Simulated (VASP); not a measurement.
Write the native input for VASP 6.6.1 that does the following.

| Item | Value |
| --- | --- |
| Task | single point |
| Functional | r2SCAN |
| Potentials or basis | VASP PAW PBE potentials, release 64 (Al, Ga_d, Na_pv) |
| Cutoff | 550 eV |
| k mesh | 6 × 6 × 4 |
| Occupations | fermi-dirac, width 0.0317 eV |
| Spin | no spin polarisation |
| Dipole correction | no |
| Further INCAR settings | ALGO = Normal; EDIFF = 1e-06; NBANDS = 32 |

NaAlGa:

```xyz
6
Lattice="4.1912 0.0000 0.0000 0.0000 4.1912 0.0000 0.0000 0.0000 7.4793" Properties=species:S:1:pos:R:3 pbc="T T T"
Al    3.1434    1.0478    0.0000
Al    1.0478    3.1434    0.0000
Ga    1.0478    1.0478    1.6679
Ga    3.1434    3.1434    5.8114
Na    1.0478    1.0478    4.6521
Na    3.1434    3.1434    2.8272
```

These files were run (other wordings do the same):

POSCAR

```
NaAlGa
1.0
    4.1912240000      0.0000000000      0.0000000000
    0.0000000000      4.1912240000      0.0000000000
    0.0000000000      0.0000000000      7.4793330000
Al Ga Na
2 2 2
Direct
    0.7500000000      0.2500000000      0.0000000000
    0.2500000000      0.7500000000      0.0000000000
    0.2500000000      0.2500000000      0.2230000000
    0.7500000000      0.7500000000      0.7770000000
    0.2500000000      0.2500000000      0.6220000000
    0.7500000000      0.7500000000      0.3780000000
```

INCAR.step1

```
ALGO = Normal ; EDIFF = 1E-5
ENCUT = 550 ; GGA = PE
GGA_COMPAT = F ; ISMEAR = -1
LASPH = T ; LCHARG = F
LREAL = F ; LWAVE = T
NBANDS = 32 ; NELM = 120
PREC = Accurate ; SIGMA = 0.0317
```

INCAR.step2

```
ALGO = Normal ; EDIFF = 1E-6
ENCUT = 550 ; GGA_COMPAT = F
ISIF = 2 ; ISMEAR = -1
ISTART = 1 ; LASPH = T
LCHARG = T ; LELF = T
LMIXTAU = T ; LREAL = F
LVHAR = T ; LWAVE = F
METAGGA = R2SCAN ; NBANDS = 32
NELM = 120 ; PREC = Accurate
SIGMA = 0.0317
```

KPOINTS

```
k-points
0
Gamma
  6 6 4
```

Potentials or basis: VASP PAW PBE potentials, release 64 (Al, Ga_d, Na_pv).

Command:

```bash
$ cat potpaw_PBE.64/Al/POTCAR potpaw_PBE.64/Ga_d/POTCAR potpaw_PBE.64/Na_pv/POTCAR > POTCAR
$ cp INCAR.step1 INCAR
$ mpirun -np 1 vasp_std > vasp.out
$ cp INCAR.step2 INCAR
$ mpirun -np 1 vasp_std > vasp.out
```

It gave:

| Property | Result |
| --- | --- |
| Pressure | -1.2 GPa |
| Largest force | 0.374 eV/Å |
| Band gap on the k mesh | zero (bands 23 and 24 overlap by 2.44 eV) |

Caveat: the PAW data sets were made with another functional, which shifts forces and pressure a little.

Run time: 4.8 min on 1 thread of Intel(R) Xeon(R) Processor (Emerald Rapids) (shared host), peak memory 0.33 GiB.
